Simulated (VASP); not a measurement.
**CsCl: single point with PBE**

CsCl:

```
Cs Cl
1.0
     0.00000    3.53901    3.53901
     3.53901    0.00000    3.53901
     3.53901    3.53901    0.00000
Cs Cl
1 1
Direct
  0.00000 0.00000 0.00000
  0.50000 0.50000 0.50000
```

This cell differs from its parent crystal: volume scaled by 1.025.

```yaml
Program: VASP 6.6.1
Task: single point
Functional: PBE
Potentials_or_basis: VASP PAW PBE potentials, release 64 (Cs_sv, Cl)
Cutoff: 500 eV
k_mesh: 6 × 6 × 6
Occupations: fermi-dirac, width 0.02 eV
Spin: no spin polarisation
Dipole_correction: no
Further_INCAR_settings: ALGO = Normal; EDIFF = 1e-06; NBANDS = 15
```

```json
{"Pressure": "0.0 GPa", "Band gap on the k mesh": "4.83 eV, indirect (least direct gap 4.84 eV)"}
```

Levels at points of the mesh, in eV from the valence-band top:
```csv
k point,band 4,band 5,band 6,band 7,band 8,band 9,band 10,band 11,band 12,band 13
"(0.00, 0.00, 0.00)",-5.73,-5.73,-0.01,-0.01,-0.01,4.83,7.01,7.01,7.01,7.90
"(0.50, 0.00, 0.00)",-5.75,-5.75,-0.60,-0.33,-0.33,6.87,7.69,8.61,8.61,10.36
"(0.50, 0.50, 0.00)",-5.88,-5.88,-0.03,0.00,0.00,5.53,7.23,8.86,9.04,9.61
```

It took 43 s on 1 thread of Intel Xeon 8259CL, on a shared host, peak memory 0.24 GiB.

Caveat: spin-orbit coupling is left out, which moves the levels of the heavy elements.
